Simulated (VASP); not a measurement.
# AlN (P6_3mc) in VASP: a series of runs, part 2 of 2

VASP 6.6.1.

### Step 3. Single point, r2SCAN

File POSCAR:

```
AlN
1.0
   -4.6600455781      2.6904785690     -4.9785739316
    4.6600455781      2.6904785690     -4.9785739316
    0.0000000000     -5.3809571379     -4.9785739316
Al N
18 18
Direct
    0.0558205582      0.0558205582      0.3891538916
    0.3891538916      0.0558205582      0.0558205582
    0.7224872249      0.3891538916      0.3891538916
    0.3891538916      0.7224872249      0.3891538916
    0.0558205582      0.3891538916      0.0558205582
    0.7224872249      0.0558205582      0.7224872249
    0.3891538916      0.3891538916      0.7224872249
    0.7224872249      0.7224872249      0.0558205582
    0.0558205582      0.7224872249      0.7224872249
    0.1113761138      0.7780427804      0.1113761138
    0.4447094471      0.7780427804      0.7780427804
    0.7780427804      0.1113761138      0.1113761138
    0.4447094471      0.4447094471      0.1113761138
    0.1113761138      0.1113761138      0.7780427804
    0.7780427804      0.7780427804      0.4447094471
    0.4447094471      0.1113761138      0.4447094471
    0.7780427804      0.4447094471      0.7780427804
    0.1113761138      0.4447094471      0.4447094471
    0.9286238862      0.9286238862      0.2619572196
    0.2619572196      0.9286238862      0.9286238862
    0.5952905529      0.2619572196      0.2619572196
    0.2619572196      0.5952905529      0.2619572196
    0.9286238862      0.2619572196      0.9286238862
    0.5952905529      0.9286238862      0.5952905529
    0.2619572196      0.2619572196      0.5952905529
    0.5952905529      0.5952905529      0.9286238862
    0.9286238862      0.5952905529      0.5952905529
    0.3175127751      0.9841794418      0.3175127751
    0.6508461084      0.9841794418      0.9841794418
    0.9841794418      0.3175127751      0.3175127751
    0.6508461084      0.6508461084      0.3175127751
    0.3175127751      0.3175127751      0.9841794418
    0.9841794418      0.9841794418      0.6508461084
    0.6508461084      0.3175127751      0.6508461084
    0.9841794418      0.6508461084      0.9841794418
    0.3175127751      0.6508461084      0.6508461084
```

File INCAR.step1:

```
PREC = Accurate
ENCUT = 520
ISMEAR = 0
SIGMA = 0.01
LREAL = Auto
LASPH = True
NELM = 60
NBANDS = 96
GGA = PE
ALGO = Normal
EDIFF = 1E-4
LWAVE = True
LCHARG = False
```

File INCAR.step2:

```
PREC = Accurate
ENCUT = 520
EDIFF = 1E-6
ISMEAR = 0
SIGMA = 0.01
LREAL = Auto
LASPH = True
NELM = 60
ALGO = Normal
ISIF = 2
LWAVE = False
LCHARG = False
METAGGA = R2SCAN
LMIXTAU = True
NBANDS = 96
ISTART = 1
```

File KPOINTS:

```
Automatic mesh
0
Gamma
  2 2 2
  0.5 0.5 0.5
```

Potentials or basis: VASP PAW PBE potentials, release 64 (Al, N).

Command:

```
> cat potpaw_PBE.64/Al/POTCAR potpaw_PBE.64/N/POTCAR > POTCAR
> cp INCAR.step1 INCAR
> mpirun -np 1 vasp_std > vasp.out
> cp INCAR.step2 INCAR
> mpirun -np 1 vasp_std > vasp.out
```

OUTCAR:

```text
PREC = Accurate
   ENCUT = 520
   EDIFF = 1E-6
   ISMEAR = 0
   LREAL = Auto
   LASPH = True
   NELM = 60
   ISIF = 2
   METAGGA = R2SCAN
   ISTART = 1

 ion  position               nearest neighbor table
   1  0.056  0.056  0.389-  33 1.89  30 1.89  28 1.89  19 1.90  14 3.07  16 3.07  18 3.07  12 3.07
                            10 3.07  15 3.07   6 3.11   9 3.11   3 3.11   4 3.11   2 3.11   5 3.11
   2  0.389  0.056  0.056-  29 1.89  32 1.89  28 1.89  20 1.90  12 3.07  16 3.07  13 3.07  14 3.07
                            10 3.07  11 3.07   8 3.11   6 3.11   7 3.11   4 3.11   5 3.11   1 3.11
   3  0.722  0.389  0.389-  31 1.89  34 1.89  30 1.89  21 1.90  17 3.07  15 3.07  18 3.07  13 3.07
                            12 3.07  16 3.07   4 3.11   7 3.11   1 3.11   5 3.11   8 3.11   6 3.11
   4  0.389  0.722  0.389-  31 1.89  36 1.89  28 1.89  22 1.90  11 3.07  15 3.07  16 3.07  13 3.07
                            10 3.07  18 3.07   3 3.11   7 3.11   1 3.11   8 3.11   9 3.11   2 3.11
   5  0.056  0.389  0.056-  35 1.89  32 1.89  30 1.89  23 1.90  10 3.07  18 3.07  13 3.07  14 3.07
                            12 3.07  17 3.07   8 3.11   9 3.11   3 3.11   7 3.11   2 3.11   1 3.11
   6  0.722  0.056  0.722-  33 1.89  29 1.89  34 1.89  24 1.90  17 3.07  12 3.07  14 3.07  16 3.07
                            15 3.07  11 3.07   9 3.11   8 3.11   1 3.11   2 3.11   7 3.11   3 3.11
   7  0.389  0.389  0.722-  34 1.89  36 1.89  32 1.89  25 1.90  11 3.07  17 3.07  13 3.07  16 3.07
                            18 3.07  14 3.07   3 3.11   4 3.11   6 3.11   9 3.11   2 3.11   5 3.11
   8  0.722  0.722  0.056-  29 1.89  35 1.89  31 1.89  26 1.90  15 3.07  12 3.07  10 3.07  13 3.07
                            11 3.07  17 3.07   2 3.11   5 3.11   6 3.11   9 3.11   4 3.11   3 3.11
   9  0.056  0.722  0.722-  33 1.89  35 1.89  36 1.89  27 1.90  11 3.07  10 3.07  14 3.07  18 3.07
[... 23 lines left out ...]
  23  0.929  0.262  0.929-  17 1.89  14 1.89  12 1.89   5 1.90
  24  0.595  0.929  0.595-  15 1.89  11 1.89  16 1.89   6 1.90
[... 10 lines left out ...]
  35  0.984  0.651  0.984-   5 1.89   8 1.89   9 1.89  10 1.90
  36  0.318  0.651  0.651-   7 1.89   4 1.89   9 1.89  11 1.90

  LATTYP: Found a trigonal (rhomboedric) cell.
 ALAT       =     7.3308183795
 COS(alpha) =     0.1918250140

  Lattice vectors:

 A1 = (  -4.6600455781,   2.6904785690,  -4.9785739316)
 A2 = (   4.6600455781,   2.6904785690,  -4.9785739316)
 A3 = (   0.0000000000,  -5.3809571379,  -4.9785739316)

[... 172 lines left out ...]
  ext. energy  EPLUGINS =         0.00000000
  ---------------------------------------------------
  free energy    TOTEN  =      -346.10725802 eV

  energy without entropy =     -346.10725802  energy(sigma->0) =     -346.10725802

 E-fermi :   5.7835     XC(G=0): -11.4165

 val. band max:        5.6977430097   @ k =  -0.2500   0.2500   0.2500
 cond. band min:      11.6519856837   @ k =  -0.2500   0.2500   0.2500
 fundamental gap:      5.9542426740
 Fermi energy:         5.7834623883

 k-point     1 :       0.2500    0.2500    0.2500
  band No.  band energies     occupation
      1      -9.8235      2.00000
      2      -8.8006      2.00000
      3      -8.8006      2.00000
      4      -8.8006      2.00000
      5      -8.3582      2.00000
      6      -8.3520      2.00000
[... 76 lines left out ...]
     83      12.8529      0.00000
     84      12.8529      0.00000

 k-point     2 :      -0.2500    0.2500    0.2500
  band No.  band energies     occupation
      1      -9.6877      2.00000
      2      -9.1117      2.00000
      3      -8.8894      2.00000
      4      -8.8894      2.00000
      5      -8.6214      2.00000
      6      -8.1671      2.00000
[... 76 lines left out ...]
     83      13.2391      0.00000
     84      13.2391      0.00000
 [bands above 84 left out]

------------------------ aborting loop because EDIFF is reached ----------------------------------------

  FORCE on cell =-STRESS in cart. coord.  units (eV):
  Direction    XX          YY          ZZ          XY          YZ          ZX
  --------------------------------------------------------------------------------------
  -------------------------------------------------------------------------------------
  Total       -0.8777895     -0.8777895     -0.8674019      0.0000000      0.0000000     -0.0000000
  in kB       -3.7551307     -3.7551307     -3.7106932      0.0000000      0.0000000     -0.0000000
  external PRESSURE =      -3.7403182 kB  Pullay stress =       0.0000000 kB

 VOLUME and BASIS-vectors are now :
 -----------------------------------------------------------------------------
  energy-cutoff  :      520.00
  volume of cell :      374.52
      direct lattice vectors                 reciprocal lattice vectors
    -4.660045578  2.690478569 -4.978573932    -0.107295088  0.061946848 -0.066953577
     4.660045578  2.690478569 -4.978573932     0.107295088  0.061946848 -0.066953577
     0.000000000 -5.380957138 -4.978573932     0.000000000 -0.123893696 -0.066953577

 POSITION                                       TOTAL-FORCE (eV/Angst)
 -----------------------------------------------------------------------------------
      0.00000     -1.79365     -2.49324         0.000000      0.000000     -0.002053
     -1.55335      0.89683     -2.49324         0.000000      0.000000     -0.002053
     -1.55335      0.89683     -7.47182         0.000000      0.000000     -0.002053
      1.55335      0.89683     -7.47182        -0.000000      0.000000     -0.002053
      1.55335      0.89683     -2.49324        -0.000000      0.000000     -0.002053
     -3.10670     -1.79365     -7.47182        -0.000000      0.000000     -0.002053
[... 28 lines left out ...]
     -1.55335     -0.89683    -13.03991         0.000000     -0.000000      0.002283
      1.55335     -0.89683     -8.06133         0.000000     -0.000000      0.002283
 -----------------------------------------------------------------------------------
    total drift:                               -0.000000      0.000000      0.000124

  FREE ENERGIE OF THE ION-ELECTRON SYSTEM (eV)
  ---------------------------------------------------
  free  energy   TOTEN  =      -346.1072580155 eV

  energy  without entropy=     -346.1072580155  energy(sigma->0) =     -346.10725802
```

OSZICAR.step1:

```text
N       E                     dE             d eps       ncg     rms          rms(c)
DAV:   1     0.622194534708E+03    0.62219E+03   -0.67635E+04   384   0.136E+03
DAV:   2    -0.246092981070E+03   -0.86829E+03   -0.83454E+03   480   0.273E+02
DAV:   3    -0.309817087971E+03   -0.63724E+02   -0.63273E+02   464   0.787E+01
DAV:   4    -0.310760579157E+03   -0.94349E+00   -0.94078E+00   456   0.105E+01
DAV:   5    -0.310779313383E+03   -0.18734E-01   -0.18724E-01   448   0.143E+00    0.366E+01
DAV:   6    -0.267931329466E+03    0.42848E+02   -0.17854E+02   448   0.356E+01    0.128E+01
DAV:   7    -0.267999143325E+03   -0.67814E-01   -0.52195E+00   432   0.665E+00    0.866E+00
DAV:   8    -0.267917683337E+03    0.81460E-01   -0.45036E-01   424   0.275E+00    0.105E+00
DAV:   9    -0.267901645022E+03    0.16038E-01   -0.95802E-02   472   0.824E-01    0.635E-01
DAV:  10    -0.267906589638E+03   -0.49446E-02   -0.18287E-02   432   0.369E-01    0.319E-01
DAV:  11    -0.267905980585E+03    0.60905E-03   -0.23713E-03   424   0.133E-01    0.719E-02
DAV:  12    -0.267905998396E+03   -0.17811E-04   -0.52573E-05   272   0.284E-02
   1 F= -.26790600E+03 E0= -.26790600E+03  d E =-.282419E-24
```

Run time: 5.9 min. Hardware: 1 thread of Oxide Virtual Turin-like, shared host; peak memory 0.44 GiB.

Results:

| Property | Result |
| --- | --- |
| Free energy | -346.1073 eV |
| Pressure | -0.4 GPa |
| Band gap on the k mesh | 5.95 eV |

Forces on the atoms (eV/Å):
```
Al   0.000  0.000 -0.002
Al   0.000  0.000 -0.002
Al   0.000  0.000 -0.002
Al   0.000  0.000 -0.002
Al   0.000  0.000 -0.002
Al   0.000  0.000 -0.002
Al   0.000  0.000 -0.002
Al   0.000  0.000 -0.002
Al   0.000  0.000 -0.002
Al   0.000  0.000 -0.002
Al   0.000  0.000 -0.002
Al   0.000  0.000 -0.002
Al   0.000  0.000 -0.002
Al   0.000  0.000 -0.002
Al   0.000  0.000 -0.002
Al   0.000  0.000 -0.002
Al   0.000  0.000 -0.002
Al   0.000  0.000 -0.002
N    0.000  0.000  0.001
N    0.000  0.000  0.001
N    0.000  0.000  0.001
N    0.000  0.000  0.001
N    0.000  0.000  0.001
N    0.000  0.000  0.001
N    0.000  0.000  0.001
N    0.000  0.000  0.001
N    0.000  0.000  0.001
N    0.000  0.000  0.002
N    0.000  0.000  0.002
N    0.000  0.000  0.002
N    0.000  0.000  0.002
N    0.000  0.000  0.002
N    0.000  0.000  0.002
N    0.000  0.000  0.002
N    0.000  0.000  0.002
N    0.000  0.000  0.002
```

Levels at points of the mesh, in eV from the valence-band top:
```csv
k point,band 70,band 71,band 72,band 73,band 74,band 75
"(0.25, 0.25, 0.25)",-0.37,-0.10,-0.10,6.11,6.61,6.61
```

Caveat: the PAW data sets were made with another functional, which shifts forces and pressure a little; a shifted mesh leaves out Γ, where band edges can lie. A k mesh can miss the band edges.

### Step 4. Relaxation of cell and atoms, r2SCAN

This run uses another cell than the first one, of 10.63 Å³/atom.

File POSCAR:

```
AlN
1.0
    3.1285881400      0.0000000000      0.0000000000
   -1.5642940700      2.7094368000      0.0000000000
    0.0000000000      0.0000000000      5.0169550000
Al N
2 2
Direct
    0.6666666700      0.3333333300      0.4992870000
    0.3333333300      0.6666666700      0.9992870000
    0.6666666700      0.3333333300      0.8807130000
    0.3333333300      0.6666666700      0.3807130000
```

File INCAR.step1:

```
SYSTEM = AlN
ALGO = Normal ; EDIFF = 1E-4
ENCUT = 600 ; GGA = PE
ISMEAR = 0 ; LASPH = .True.
LCHARG = .False. ; LREAL = .False.
LWAVE = .True. ; NELM = 60
PREC = Accurate ; SIGMA = 0.02
```

File INCAR.step2:

```
SYSTEM = AlN
ALGO = Normal ; EDIFF = 1E-6
EDIFFG = -0.005 ; ENCUT = 600
IBRION = 2 ; ISIF = 3
ISMEAR = 0 ; ISTART = 1
LASPH = .True. ; LCHARG = .False.
LMIXTAU = .True. ; LREAL = .False.
LWAVE = .False. ; METAGGA = R2SCAN
NELM = 60 ; NSW = 100
PREC = Accurate ; SIGMA = 0.02
```

File KPOINTS:

```
k-points
0
Gamma
  12 12 6
  0 0 0
```

Command:

```
> cat potpaw_PBE.64/Al/POTCAR potpaw_PBE.64/N/POTCAR > POTCAR
> cp INCAR.step1 INCAR
> mpirun -np 1 vasp_std > vasp.out
> cp INCAR.step2 INCAR
> mpirun -np 1 vasp_std > vasp.out
```

Run time: 11 min. Hardware: 1 thread of Oxide Virtual Turin-like, shared host; peak memory 0.17 GiB.

Results (log left out):

| Quantity | Value |
| --- | --- |
| Free energy | -38.4562 eV |
| Relaxed volume | 10.39 Å³/atom |
| Relaxed cell | a = 3.105 Å, b = 3.105 Å, c = 4.976 Å, α = 90.00°, β = 90.00°, γ = 120.00° |
| Space group after relaxing (to 0.1 Å) | P6_3mc (No. 186) |
| Energy gained by relaxing | 3.6 meV/atom |
| Ionic steps | 7 |
| Pressure after relaxing | 0.0 GPa |
| Largest force after relaxing | 0.004 eV/Å |
| Band gap on the k mesh | 4.93 eV |

Forces in eV/Å, atoms in the order of the input:
```
Al   0.000  0.000  0.004
Al   0.000  0.000  0.004
N    0.000  0.000 -0.004
N    0.000  0.000 -0.004
```

Step by step:
```csv
step,energy change (eV),largest force (eV/Å),pressure (GPa),volume (Å³)
1,0.0000,0.0025,-4.71,42.53
2,-0.0001,0.0119,4.97,40.63
3,-0.0145,0.0049,-0.07,41.57
4,-0.0145,0.0051,0.02,41.55
5,-0.0145,0.0081,0.03,41.55
6,-0.0145,0.0089,0.03,41.55
7,-0.0145,0.0041,-0.02,41.55
```

Final structure:
```yaml
crystal:
  lattice:
    - [3.10535, 0.00000, 0.00000]
    - [-1.55268, 2.68931, 0.00000]
    - [0.00000, 0.00000, 4.97578]
  atoms:
    - { symbol: Al, position: [0.66667, 0.33333, 0.49914] }
    - { symbol: Al, position: [0.33333, 0.66667, 0.99914] }
    - { symbol: N, position: [0.66667, 0.33333, 0.88086] }
    - { symbol: N, position: [0.33333, 0.66667, 0.38086] }
```

Levels at points of the mesh, in eV from the valence-band top:
```csv
k point,band 6,band 7,band 8,band 9,band 10,band 11
"(0.00, 0.00, 0.00)",-0.23,-0.23,0.00,4.93,7.55,11.63
"(0.50, 0.00, 0.00)",-2.14,-1.77,-0.71,6.45,6.57,9.06
"(0.00, 0.00, 0.50)",-0.57,-0.57,-0.57,7.27,7.27,11.33
"(0.50, 0.00, 0.50)",-1.50,-1.39,-1.39,6.00,6.00,10.16
```

Caveat: the PAW data sets were made with another functional, which shifts forces and pressure a little. A k mesh can miss the band edges.

### Step 5. Overview

| task | cell | k mesh | cutoff (eV) | smearing | gap on the mesh (eV) | pressure (GPa) |
| --- | --- | --- | --- | --- | --- | --- |
| single point | a = 3.107, b = 3.107, c = 4.979 Å, angles 90.0, 90.0, 120.0°, 4 atoms, atomic positions A | 12 × 12 × 6 | 520 | gaussian 0.02 eV | 4.92 | -0.4 |
| single point | a = 7.331 Å, angles 78.9°, 36 atoms, atomic positions B | 2 × 2 × 2, shifted | 520 | gaussian 0.01 eV | 5.95 | -0.4 |
| relaxation of cell and atoms | relaxed from a = 3.129, b = 3.129, c = 5.017 Å, angles 90.0, 90.0, 120.0°, 4 atoms, atomic positions C | 12 × 12 × 6 | 600 | gaussian 0.02 eV | 4.93 | 0.0 |

Alike in all rows: level r2SCAN; potentials or basis VASP PAW PBE potentials, release 64 (Al, N); no spin polarisation.

Caveats: the PAW data sets were made with another functional, which shifts forces and pressure a little; a shifted mesh leaves out Γ, where band edges can lie (at least some runs).

Absolute energies hang on the potentials; compare differences alone.
